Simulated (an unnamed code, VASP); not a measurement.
# Ga2SeS2 in VASP and in the unnamed code

```xyz
5
Lattice="-1.8566 1.8566 7.6842 1.8566 -1.8566 7.6842 1.8566 1.8566 -7.6842" Properties=species:S:1:pos:R:3 pbc="T T T"
Ga    0.0000    0.0000    2.4070
Ga    0.0000    0.0000   12.9614
Se    0.0000    0.0000    7.6842
S     0.0000    0.0000   10.1946
S     0.0000    0.0000    5.1737
```

Change from the starting cell: species swapped into the Ba2RuN2 type (I4/mmm, No. 139).

Alike in both runs: functional PBE; k mesh 14 × 14 × 14; occupations gaussian, width 0.1 eV; no spin polarisation.

The unnamed code relaxed the structure, and its values are those at the end. VASP's run is a single point on that final structure, the one shown.

|  | VASP | unnamed code |
| --- | --- | --- |
| version | VASP 6.6.1 | unnamed code |
| potentials or method | VASP PAW PBE potentials, release 64 (Ga_d, Se, S) | scalar-relativistic, plane waves, PAW |
| plane-wave cutoff (eV) | 520 | 420 |
| valence electrons in the cell | 44 | 54 |

```tsv
	VASP	unnamed code	unnamed code less VASP
gap on the k mesh at the Fermi level (eV)	none	none	-
pressure (GPa)	0.0	0.0	-0.03
```

A gap of «none» marks a metal or a gap that the smearing closes. VASP's potentials hold 44 valence electrons a cell and the unnamed code's 54, so a difference there can come from the potentials and not from the codes.

How long it took:

|  | VASP | unnamed code |
| --- | --- | --- |
| wall time | not given | 13 min |
| run on | 1 core | 1 thread |
| processor | Intel Xeon 8259CL | Intel Xeon at 2.5 GHz (Skylake/Cascade Lake) |
| launch command | `mpirun -np 1 vasp_std > vasp.out` | `dft run input.yaml --threads 1 --pin off --max-ram 2560MiB --backend cpu --events-out ev --progress --plain --runs-dir out` |

Each run was timed once on a host shared with other jobs, which can slow it. The unnamed code's time covers its whole relaxation, of 8 steps. The unnamed code was a development build. These times show the scale of the cost.
